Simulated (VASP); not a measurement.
Set up this calculation in VASP 6.6.1, as the native input.

| Quantity | Value |
| --- | --- |
| Task | single point |
| Functional | PBE |
| Potentials or basis | VASP PAW PBE potentials, release 64 (Hf_pv) |
| Cutoff | 520 eV |
| k mesh | 15 × 15 × 4 |
| Occupations | fermi-dirac, width 0.1 eV |
| Spin | no spin polarisation |
| Dipole correction | no |
| Further INCAR settings | ALGO = Normal; EDIFF = 1e-07; NBANDS = 28 |

The structure of Hf lies in POSCAR:

```
Hf
1.0
    3.2828622854      0.0000000000      0.0000000000
   -1.6414311427      2.8430421363      0.0000000000
    0.0000000000      0.0000000000     10.4995887386
Hf
4
Direct
    1.0000000000      1.0000000000      1.0000000000
    1.0000000000      1.0000000000      0.5000000000
    0.3333333333      0.6666666667      0.2500000000
    0.6666666667      0.3333333333      0.7500000000
```

The input as run:

INCAR

```
  PREC = Accurate
  ENCUT = 520
  EDIFF = 1E-7
  ISMEAR = -1
  SIGMA = 0.1
  LREAL = False
  LASPH = True
  NELM = 80
  ALGO = Normal
  ISIF = 2
  LWAVE = False
  LCHARG = False
  GGA = PE
  NBANDS = 28
```

KPOINTS

```
regular mesh
0
Gamma
  15 15 4
```

Potentials or basis: VASP PAW PBE potentials, release 64 (Hf_pv).

The run is started by

```console
$ cat potpaw_PBE.64/Hf_pv/POTCAR > POTCAR
$ mpirun -np 1 vasp_std > vasp.out
```

It gave:

```yaml
Pressure: -7.5 GPa
Band_gap_on_the_k_mesh: zero (bands 20 and 21 overlap by 1.57 eV)
```

Caveat: the cell stands under tension; spin-orbit coupling is left out, which moves the levels of the heavy elements.

Wall time 3.4 min on 1 thread of Oxide Virtual Turin-like Processor (shared host), peak memory 0.27 GiB.
